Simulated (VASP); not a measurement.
# GaN2: relaxation of cell and atoms with PBE

The system is GaN2.

```
CELL_PARAMETERS angstrom
3.40646 0.00000 0.00000
-1.70323 2.95008 0.00000
0.00000 0.00000 3.08205
ATOMIC_POSITIONS crystal
Ga 0.00000 0.00000 0.00000
N 0.66667 0.33333 0.50000
N 0.33333 0.66667 0.50000
```

```yaml
Program: VASP 6.6.1
Task: relaxation of cell and atoms
Functional: PBE
Potentials_or_basis: VASP PAW PBE potentials, release 64 (Ga_d, N)
Cutoff: 600 eV
k_mesh: 15 × 15 × 14
Occupations: gaussian, width 0.1 eV
Spin: no spin polarisation
Dipole_correction: no
Further_INCAR_settings: ALGO = Normal; EDIFF = 1e-06; IBRION = 2; EDIFFG = -0.01; NSW = 80; ISIF = 3
```

| Property | Result |
| --- | --- |
| Relaxed volume | 10.29 Å³/atom |
| Relaxed cell | a = 3.402 Å, b = 3.402 Å, c = 3.079 Å, α = 90.00°, β = 90.00°, γ = 120.00° |
| Space group after relaxing (to 0.1 Å) | P6/mmm (No. 191) |
| Energy gained by relaxing | 0.0 meV/atom |
| Ionic steps | 4 |
| Pressure after relaxing | 0.0 GPa |
| Band gap on the k mesh | zero (an odd number of electrons rules out a gap without spin polarisation) |

Stress tensor (GPa, compression positive):
```
 0.13  0.00  0.00
 0.00  0.13  0.00
 0.00  0.00 -0.11
```

The path:
```
step  energy change (eV)  largest force (eV/Å)  pressure (GPa)  volume (Å³)
   1              0.0000                0.0000           -0.44        30.97
   2             -0.0001                0.0000            0.15        30.85
   3             -0.0001                0.0000           -0.03        30.87
   4             -0.0001                0.0000            0.05        30.87
```

Final structure:
```
Ga N
1.0
     3.40238    0.00000    0.00000
    -1.70119    2.94654    0.00000
     0.00000    0.00000    3.07914
Ga N
1 2
Direct
  0.00000 0.00000 0.00000
  0.66667 0.33333 0.50000
  0.33333 0.66667 0.50000
```

Levels at points of the mesh, in eV from the Fermi level:
```tsv
k point	band 8	band 9	band 10	band 11	band 12	band 13	band 14	band 15
(0.00, 0.00, 0.00)	-4.61	-4.61	-3.96	-2.46	-0.52	-0.52	1.22	8.22
(0.00, 0.00, 0.50)	-9.06	-4.39	-4.39	-0.09	0.73	0.73	3.95	4.10
```

Run time: 2.9 min on 1 thread of Intel(R) Xeon(R) Platinum 8488C (Sapphire Rapids), on a shared host, peak memory 0.25 GiB.
